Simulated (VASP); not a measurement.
## Y: single point with PBEsol

Y:

```
Y
1.0
     4.77100    0.00000    0.00000
    -2.38550    4.13181    0.00000
     0.00000    0.00000    3.53600
Y
1
Direct
  0.00000 0.00000 0.00000
```

- Program: VASP 6.6.1
- Task: single point
- Functional: PBEsol
- Potentials or basis: VASP PAW PBE potentials, release 64 (Y_sv)
- Cutoff: 400 eV
- k mesh: 9 × 9 × 10
- Occupations: gaussian, width 0.1 eV
- Spin: no spin polarisation

| Quantity | Value |
| --- | --- |
| Pressure | -6.3 GPa |
| Band gap on the k mesh | zero (an odd number of electrons rules out a gap without spin polarisation) |

Stress tensor (GPa, compression positive):
```
-6.67  0.00  0.00
 0.00 -6.67  0.00
 0.00  0.00 -5.44
```

Levels at points of the mesh, in eV from the Fermi level:
| k point | band 2 | band 3 | band 4 | band 5 | band 6 | band 7 | band 8 | band 9 |
| --- | --- | --- | --- | --- | --- | --- | --- | --- |
| (0.00, 0.00, 0.00) | -24.25 | -24.25 | -23.86 | -3.21 | -0.31 | 0.82 | 0.82 | 2.86 |
| (0.00, 0.00, 0.50) | -24.22 | -24.22 | -24.17 | -0.65 | 0.43 | 0.77 | 0.77 | 1.41 |

Run time: 22 s on 1 thread of Intel(R) Xeon(R) Processor (Emerald Rapids) (shared host), peak memory 0.2 GiB.

Caveat: the PAW data sets were made with another functional, which shifts forces and pressure a little.
